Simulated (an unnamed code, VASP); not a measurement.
## CsMoPb4: VASP beside the unnamed code

INCAR

```
SYSTEM = CsMoPb4
  ALGO = Fast
  EDIFF = 1E-6
  EDIFFG = -0.04
  ENCUT = 600
  GGA = PE
  IBRION = 2
  ISIF = 3
  ISMEAR = 0
  LASPH = .TRUE.
  LCHARG = .FALSE.
  LREAL = .FALSE.
  LWAVE = .FALSE.
  NELM = 60
  NSW = 90
  PREC = Accurate
  SIGMA = 0.1
```

File KPOINTS:

```
k-points
0
G
  3 3 4
  0 0 0
```

The input POSCAR:

```
CsMoPb4
1.0
    6.5045151000      0.0000000000      0.0000000000
   -3.2522575500      5.6330753200      0.0000000000
    0.0000000000      0.0000000000      6.3665214600
Cs Mo Pb
1 1 4
Direct
    0.0000000000      0.0000000000      0.0000000000
    0.0000000000      0.0000000000      0.5000000000
    0.3333333300      0.6666666700      0.5000000000
    0.6666666700      0.3333333300      0.5000000000
    0.3333333300      0.6666666700      0.0000000000
    0.6666666700      0.3333333300      0.0000000000
```

Input for the unnamed code:

```yaml
crystal:
  lattice:
    - [6.5045151, 0.0, 0.0]
    - [-3.25225755, 5.63307532, 0.0]
    - [0.0, 0.0, 6.36652146]
  atoms:
    - { symbol: Cs, position: [0.0, 0.0, 0.0] }
    - { symbol: Mo, position: [0.0, 0.0, 0.5] }
    - { symbol: Pb, position: [0.33333333, 0.66666667, 0.5] }
    - { symbol: Pb, position: [0.66666667, 0.33333333, 0.5] }
    - { symbol: Pb, position: [0.33333333, 0.66666667, 0.0] }
    - { symbol: Pb, position: [0.66666667, 0.33333333, 0.0] }
basis:
  ecutwfc: 420
kpoints:
  mp_grid: { grid: [3, 3, 4] }
hamiltonian:
  xc: pbe
scf:
  occupations: { method: gaussian, width: 0.1 }
  lower_state_search: "off"
output:
  forces: true
  stress: true
  eigenvalues: true
relax:
  adjacent_minimum: "off"
  f_tol: 0.04
  max_steps: 70
  cell: { stress_tol: 0.4 }
```

Alike in both runs: task relaxation of cell and atoms; functional PBE; k mesh 3 × 3 × 4; occupations gaussian, width 0.1 eV; no spin polarisation.

|  | VASP | unnamed code |
| --- | --- | --- |
| version | VASP 6.6.1 | unnamed code |
| potentials or method | VASP PAW PBE potentials, release 64 (Cs_sv, Mo_sv, Pb_d), cutoff 600 eV | scalar-relativistic, plane waves, PAW |
| valence electrons in the cell | 79 | 79 |

```tsv
	VASP	unnamed code	unnamed code less VASP
gap on the k mesh at the Fermi level, each at its own relaxed structure (eV)	none	none	-
relaxed volume (Å³/atom)	32.08	31.91	-0.172
relaxed length of the cell vector where the two differ most in proportion (Å)	6.525	6.510	-0.0150
```

A gap of «none» marks a metal or a gap that the smearing closes.

The k mesh is coarse, so the values compare programs but aren't converged. Spin-orbit coupling is off throughout. Noted on VASP's run: the volume moved by over 15 %.

Time and hardware:

|  | VASP | unnamed code |
| --- | --- | --- |
| wall time | not given | 36 s |
| run on | 1 core | 1 thread |
| processor | Intel Xeon Platinum 8488C (Sapphire Rapids) | Arm Neoverse V2 |
| launch command | `mpirun -np 1 vasp_std > vasp.out` | `dft run input.yaml --threads 1 --pin off --max-ram 2560MiB --backend cpu --events-out ev --progress --plain --runs-dir out` |

Each time is that of a single run on a shared host, so it is rough. The unnamed code's time covers its whole relaxation, of 6 steps. The unnamed code was a development build. These times show the scale of the cost.
